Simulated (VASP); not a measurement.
# SnO2 in VASP: a series of runs, part 2 of 2

VASP 6.6.1.

**3. Single point, PBE**

INCAR

```
  ALGO = Normal
  DIPOL = 0.5 0.5 0.312
  EDIFF = 1E-6
  ENCUT = 520
  GGA = PE
  GGA_COMPAT = F
  IDIPOL = 3
  ISIF = 2
  ISMEAR = -1
  LASPH = T
  LCHARG = F
  LDIPOL = T
  LREAL = F
  LWAVE = F
  NBANDS = 20
  NELM = 120
  NELMDL = -8
  PREC = Accurate
  SIGMA = 0.001
```

KPOINTS

```
k-points
0
Gamma
  6 6 1
```

POSCAR

```
SnO2
1.0
    3.0620983143      0.0000000000      0.0000000000
   -1.5310491572      2.6518549290      0.0000000000
    0.0000000000      0.0000000000     28.8864204808
Sn O
1 2
Direct
    0.3333333333      0.6666666667      0.3115650832
    0.6666666667      0.3333333333      0.3533667837
    0.6666666667      0.3333333333      0.2697633827
```

Potentials or basis: VASP PAW PBE potentials, release 64 (Sn_d, O).

Run with:

```bash
$ cat potpaw_PBE.64/Sn_d/POTCAR potpaw_PBE.64/O/POTCAR > POTCAR
$ mpirun -np 1 vasp_std > vasp.out
```

OUTCAR:

```text
EDIFF = 1E-6
   ENCUT = 520
   GGA = PE
   ISIF = 2
   ISMEAR = -1
   LASPH = T
   LREAL = F
   NELM = 120
   NELMDL = -8
   PREC = Accurate

 ion  position               nearest neighbor table
   1  0.333  0.667  0.312-   2 2.14   3 2.14   2 2.14   3 2.14   2 2.14   3 2.14
   2  0.667  0.333  0.353-   1 2.14   1 2.14   1 2.14
   3  0.667  0.333  0.270-   1 2.14   1 2.14   1 2.14

  LATTYP: Found a hexagonal cell.
 ALAT       =     3.0620983143
 C/A-ratio  =     9.4335378932

  Lattice vectors:

 A1 = (   3.0620983143,   0.0000000000,   0.0000000000)
 A2 = (  -1.5310491572,   2.6518549290,   0.0000000000)
 A3 = (   0.0000000000,   0.0000000000,  28.8864204808)

Analysis of symmetry for initial positions (statically):
=====================================================================
 Subroutine PRICEL returns:
 Original cell was already a primitive cell.

 Routine SETGRP: Setting up the symmetry group for a
 hexagonal supercell.

 Subroutine GETGRP returns: Found 12 space group operations
 (whereof  6 operations were pure point group operations)
 out of a pool of 24 trial point group operations.

The static configuration has the point symmetry C_3v.
 The point group associated with its full space group is D_3h.

Analysis of symmetry for dynamics (positions and initial velocities):
=====================================================================
 Subroutine PRICEL returns:
 Original cell was already a primitive cell.

 Routine SETGRP: Setting up the symmetry group for a
 hexagonal supercell.

 Subroutine GETGRP returns: Found 12 space group operations
 (whereof  6 operations were pure point group operations)
 out of a pool of 24 trial point group operations.

The dynamic configuration has the point symmetry C_3v.
 The point group associated with its full space group is D_3h.

[... 103 lines left out ...]
  volume/ion in A,a.u.               =      78.19       527.64
  Fermi-wavevector in a.u.,A,eV,Ry     =   0.786403  1.486086  8.414243  0.618429
  Thomas-Fermi vector in A             =   1.890934
   LORBIT       =      0    0 simple, 1 ext, 2 COOP (PROOUT), +10 PAW based schemes
   GGA     = PE    functional components
   LHFCALC =     F    Hartree Fock is set to
   AEXX    =    0.0000 exact exchange contribution
   IVDW    =     0    specifies the selected vdW correction
   LEPSILON=     F    determine dielectric tensor
   LRPA    =     F    only Hartree local field effects (RPA)
 non-spin polarized calculation
  energy-cutoff  :      520.00
  volume of cell :      234.56
 maximum number of plane-waves:      6346
 NGX is ok and might be reduce to    24
   NGX = 11   NGY = 11   NGZ =107

 dipolmoment           0.000000      0.000000      0.000002 electrons x Angstroem

 number of electron      26.0000001 magnetization

 dipolmoment           0.000000      0.000000     -0.000002 electrons x Angstroem

 Free energy of the ion-electron system (eV)
  ---------------------------------------------------
  ext. energy  EPLUGINS =         0.00000000
  ---------------------------------------------------
  free energy    TOTEN  =       -16.68108793 eV

  energy without entropy =      -16.68108793  energy(sigma->0) =      -16.68108793

 E-fermi :  -6.1344     XC(G=0):  -2.1377

 val. band max:       -6.1763033318   @ k =   0.3333   0.3333   0.0000
 cond. band min:      -5.5405943883   @ k =   0.0000   0.0000   0.0000
 fundamental gap:      0.6357089435
 Fermi energy:        -6.1343709515

 k-point     1 :       0.0000    0.0000    0.0000
  band No.  band energies     occupation
      1     -26.9772      2.00000
      2     -26.9772      2.00000
      3     -26.9362      2.00000
      4     -26.6253      2.00000
      5     -26.6253      2.00000
      6     -24.9772      2.00000
[... 150 lines left out ...]
     19       6.9517      0.00000
     20       7.4343      0.00000

------------------------ aborting loop because EDIFF is reached ----------------------------------------

 vacuum level on the upper side and lower side of the slab       (xc-potential included)        -0.136        -0.135

  FORCE on cell =-STRESS in cart. coord.  units (eV):
  Direction    XX          YY          ZZ          XY          YZ          ZX
  --------------------------------------------------------------------------------------
  -------------------------------------------------------------------------------------
  Total        1.8246739      1.8246739      1.6883459     -0.0000000      0.0000000      0.0000000
  in kB       12.4633047     12.4633047     11.5321260     -0.0000000      0.0000000      0.0000000
  external PRESSURE =      12.1529118 kB  Pullay stress =       0.0000000 kB

 VOLUME and BASIS-vectors are now :
 -----------------------------------------------------------------------------
  energy-cutoff  :      520.00
  volume of cell :      234.56
      direct lattice vectors                 reciprocal lattice vectors
     3.062098314  0.000000000  0.000000000     0.326573446  0.188547267  0.000000000
    -1.531049157  2.651854929  0.000000000     0.000000000  0.377094534  0.000000000
     0.000000000  0.000000000 28.886420481     0.000000000  0.000000000  0.034618343

 POSITION                                       TOTAL-FORCE (eV/Angst)
 -----------------------------------------------------------------------------------
     -0.00000      1.76790      9.00000         0.000000     -0.000000     -0.000000
      1.53105      0.88395     10.20750        -0.000000      0.000000      0.722470
      1.53105      0.88395      7.79250        -0.000000     -0.000000     -0.722470
 -----------------------------------------------------------------------------------
    total drift:                               -0.000001      0.000000     -0.000044

  FREE ENERGIE OF THE ION-ELECTRON SYSTEM (eV)
  ---------------------------------------------------
  free  energy   TOTEN  =       -16.6810879315 eV

  energy  without entropy=      -16.6810879315  energy(sigma->0) =      -16.68108793

 vacuum level on the upper side and lower side of the slab         2.099         2.099
```

Wall time 39 s (1 thread of Intel Xeon Platinum 8375C at 2.90GHz (Ice Lake), shared host); peak memory 0.34 GiB.

Results:

| Quantity | Value |
| --- | --- |
| Free energy | -16.6811 eV |
| Largest force | 0.722 eV/Å |
| Band gap on the k mesh | 0.64 eV (least direct gap 1.35 eV) |

Forces in eV/Å, atoms in the order of the input:
```
Sn   0.000  0.000  0.000
O    0.000  0.000  0.722
O    0.000  0.000 -0.722
```

Caveat: semilocal functionals underestimate gaps, and a narrow one can read as zero; spin-orbit coupling is left out, which moves the levels of the heavy elements.

**4. Single point, PBE**

INCAR

```
SYSTEM = SnO2
PREC = Accurate ; ENCUT = 520
EDIFF = 1E-6 ; ISMEAR = 0
SIGMA = 0.01 ; LREAL = .FALSE.
LASPH = .TRUE. ; NELM = 120
ALGO = Normal ; ISIF = 2
LWAVE = .FALSE. ; LCHARG = .TRUE.
LDIPOL = .TRUE. ; IDIPOL = 3
DIPOL = 0.5 0.5 0.312 ; GGA = PE
LELF = .TRUE. ; LVHAR = .TRUE.
LVACPOTAV = .TRUE. ; NBANDS = 20
GGA_COMPAT = .FALSE. ; NELMDL = -8
```

KPOINTS

```
regular mesh
0
G
  8 8 1
  0 0 0
```

POSCAR is that of step 3.

Run with:

```bash
$ cat potpaw_PBE.64/Sn_d/POTCAR potpaw_PBE.64/O/POTCAR > POTCAR
$ mpirun -np 1 vasp_std > vasp.out
```

Run time: 54 s. Hardware: 1 thread of Intel Xeon Platinum 8375C at 2.90GHz (Ice Lake), shared host; peak memory 0.34 GiB.

It converged, with:

```yaml
Free_energy: -16.6839 eV
Largest_force: 0.720 eV/Å
Band_gap_on_the_k_mesh: 0.65 eV (least direct gap 1.36 eV)
```

Forces in eV/Å, atoms in the order of the input:
```
Sn   0.000  0.000  0.000
O    0.000  0.000  0.720
O    0.000  0.000 -0.720
```

Levels at points of the mesh, in eV from the valence-band top:
| k point | band 9 | band 10 | band 11 | band 12 | band 13 | band 14 | band 15 | band 16 | band 17 | band 18 |
| --- | --- | --- | --- | --- | --- | --- | --- | --- | --- | --- |
| (0.00, 0.00, 0.00) | -1.46 | -1.46 | -0.88 | -0.88 | -0.71 | 0.65 | 5.89 | 8.09 | 8.34 | 8.45 |
| (0.50, 0.00, 0.00) | -3.82 | -3.56 | -2.84 | -1.04 | -0.06 | 4.00 | 4.60 | 9.63 | 10.93 | 12.32 |

Caveat: semilocal functionals underestimate gaps, and a narrow one can read as zero; spin-orbit coupling is left out, which moves the levels of the heavy elements.

**5. Single point, r2SCAN**

POSCAR is that of step 4.

INCAR.step1

```
SYSTEM = SnO2
PREC     = Accurate       ! precision mode
ENCUT    = 580            ! plane-wave cutoff, eV
ISMEAR   = 0              ! smearing method
SIGMA    = 0.01           ! smearing width, eV
LREAL    = .FALSE.        ! projectors in reciprocal space
LASPH    = .TRUE.         ! aspherical terms in the spheres
NELM     = 120            ! most SCF steps
LDIPOL   = .TRUE.       
IDIPOL   = 3            
DIPOL    = 0.5 0.5 0.312
NBANDS   = 20             ! bands
GGA      = PE             ! functional
ALGO     = Normal         ! electronic algorithm
EDIFF    = 1E-5           ! SCF threshold, eV
LWAVE    = .TRUE.         ! write WAVECAR
LCHARG   = .FALSE.        ! write CHGCAR
GGA_COMPAT= .FALSE.      
NELMDL   = -8
```

INCAR.step2

```
SYSTEM = SnO2
PREC     = Accurate       ! precision mode
ENCUT    = 580            ! plane-wave cutoff, eV
EDIFF    = 1E-6           ! SCF threshold, eV
ISMEAR   = 0              ! smearing method
SIGMA    = 0.01           ! smearing width, eV
LREAL    = .FALSE.        ! projectors in reciprocal space
LASPH    = .TRUE.         ! aspherical terms in the spheres
NELM     = 120            ! most SCF steps
ALGO     = Normal         ! electronic algorithm
ISIF     = 2              ! what is computed and relaxed
LWAVE    = .FALSE.        ! write WAVECAR
LCHARG   = .TRUE.         ! write CHGCAR
LDIPOL   = .TRUE.       
IDIPOL   = 3            
DIPOL    = 0.5 0.5 0.312
METAGGA  = R2SCAN         ! meta-GGA
LMIXTAU  = .TRUE.       
LELF     = .TRUE.         ! ELF
LVHAR    = .TRUE.       
LVACPOTAV= .TRUE.       
NBANDS   = 20             ! bands
ISTART   = 1            
GGA_COMPAT= .FALSE.
```

KPOINTS

```
Automatic mesh
0
G
  6 6 1
  0 0 0
```

Run with:

```bash
$ cat potpaw_PBE.64/Sn_d/POTCAR potpaw_PBE.64/O/POTCAR > POTCAR
$ cp INCAR.step1 INCAR
$ mpirun -np 1 vasp_std > vasp.out
$ cp INCAR.step2 INCAR
$ mpirun -np 1 vasp_std > vasp.out
```

Wall time 2.9 min (1 thread of Intel Xeon Platinum 8375C at 2.90GHz (Ice Lake), shared host); peak memory 0.4 GiB.

Results (log left out):

* Free energy: -39.9128 eV
* Largest force: 0.115 eV/Å
* Band gap on the k mesh: 1.02 eV (least direct gap 1.75 eV)
* Ionisation potential of the upper face: 8.86 eV

Forces on the atoms (eV/Å):
```
Sn   0.000  0.000  0.000
O    0.000  0.000  0.115
O    0.000  0.000 -0.115
```

Levels at points of the mesh, in eV from the valence-band top:
| k point | band 9 | band 10 | band 11 | band 12 | band 13 | band 14 | band 15 | band 16 | band 17 | band 18 |
| --- | --- | --- | --- | --- | --- | --- | --- | --- | --- | --- |
| (0.00, 0.00, 0.00) | -1.49 | -1.49 | -0.89 | -0.89 | -0.73 | 1.02 | 6.65 | 8.85 | 9.01 | 9.10 |
| (0.50, 0.00, 0.00) | -3.87 | -3.62 | -2.89 | -1.06 | -0.07 | 4.59 | 5.16 | 10.49 | 11.80 | 13.32 |

Caveat: the PAW data sets were made with another functional, which shifts forces and pressure a little; spin-orbit coupling is left out, which moves the levels of the heavy elements.

**6. Summary**

```csv
level,k mesh,cutoff (eV),smearing,gap on the mesh (eV),largest force (eV/Å)
PBE,6 × 6 × 1,520,gaussian 0.01 eV,0.64,0.72
PBE,6 × 6 × 1,520,fermi-dirac 0.001 eV,0.64,0.72
PBE,8 × 8 × 1,520,gaussian 0.01 eV,0.65,0.72
r2SCAN,6 × 6 × 1,580,gaussian 0.01 eV,1.02,0.11
```

Alike in all rows: task single point; potentials or basis VASP PAW PBE potentials, release 64 (Sn_d, O); no spin polarisation; cell as given.

On the cell as given the gap runs from 0.64 eV (PBE) to 1.02 eV (r2SCAN); the meshes differ, which moves gaps too.

Caveats: spin-orbit coupling is left out, which moves the levels of the heavy elements; semilocal functionals underestimate gaps, and a narrow one can read as zero (at least some runs); the PAW data sets were made with another functional, which shifts forces and pressure a little (at least some runs).

Absolute energies hang on the potentials; compare differences alone.
